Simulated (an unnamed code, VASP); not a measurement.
# One calculation of Fe, two programs

File INCAR:

```
SYSTEM = Fe
PREC = Accurate
ENCUT = 520
EDIFF = 1E-7
ISMEAR = -1
SIGMA = 0.05
LREAL = .FALSE.
LASPH = .TRUE.
NELM = 150
ALGO = Normal
ISIF = 2
LWAVE = .FALSE.
LCHARG = .FALSE.
ISPIN = 2
MAGMOM = 3 -3
LORBIT = 11
LMAXMIX = 4
GGA = PE
NBANDS = 19
```

KPOINTS

```
regular mesh
0
G
  13 13 7
  0 0 0
```

File POSCAR:

```
Fe
1.0
   -1.4430000000      1.4430000000      1.4430000000
    1.4430000000     -1.4430000000      1.4430000000
    2.8860000000      2.8860000000      0.0000000000
Fe
2
Direct
    0.0000000000      0.0000000000      0.0000000000
    0.5000000000      0.5000000000      0.5000000000
```

Input for the unnamed code:

```yaml
crystal:
  lattice:
    - [-1.443, 1.443, 1.443]
    - [1.443, -1.443, 1.443]
    - [2.886, 2.886, 0.0]
  atoms:
    - { symbol: Fe, position: [0.0, 0.0, 0.0], spin: 3.0 }
    - { symbol: Fe, position: [0.5, 0.5, 0.5], spin: -3.0 }
magnetization:
  spin_polarized: true
kpoints:
  mp_grid: { grid: [13, 13, 7] }
scf:
  occupations: { method: fermi_dirac, width: 0.05 }
  lower_state_search: "off"
hamiltonian:
  xc: pbe
  pseudopotentials: { kind: paw }
output:
  forces: true
  stress: true
  eigenvalues: true
  write_density: true
  write_potential: true
  elf: true
  volumetric_format: npy
```

Alike in both runs: task single point; functional PBE; k mesh 13 × 13 × 7; occupations fermi-dirac, width 0.05 eV; collinear spin.

|  | VASP | unnamed code |
| --- | --- | --- |
| version | VASP 6.6.1 | unnamed code |
| potentials or method | VASP PAW PBE potentials, release 64 (Fe) | PAW with the unnamed code's default frozen-core files, scalar-relativistic |
| plane-wave cutoff (eV) | 520 | 420 |
| valence electrons in the cell | 16 | 32 |

The unnamed code gave:

| Property | Result |
| --- | --- |
| pressure (GPa) | -10.2 |
| traceless stress, the component that is largest in VASP (GPa) | 5.97 |
| net moment per atom (μB) | 0.00 |
| size of the moment on the site where the two differ most (μB) | 2.11 |

Estimate VASP's values.

pressure (GPa): -10.2; traceless stress, the component that is largest in VASP (GPa): 5.98; net moment per atom (μB): 0.00; size of the moment on the site where the two differ most (μB): 2.15.

Site moments also hang on the region over which each program counts them. VASP's potentials hold 16 valence electrons a cell and the unnamed code's 32, so a difference there can come from the potentials and not from the codes.

How long it took:

|  | unnamed code | VASP |
| --- | --- | --- |
| wall time | 4.2 s | not given |
| run on | 2 threads | 1 core |
| processor | Arm Neoverse V2 | Intel Xeon Platinum 8375C (Ice Lake) |
| launch command | `dft run input.yaml --threads 2 --pin off --max-ram 6144MiB --backend cpu --events-out ev --progress --plain --runs-dir out` | `mpirun -np 1 vasp_std > vasp.out` |

Each run was timed once on a shared host, so it is rough. A run may also have computed things that aren't shown. The unnamed code was a development build.
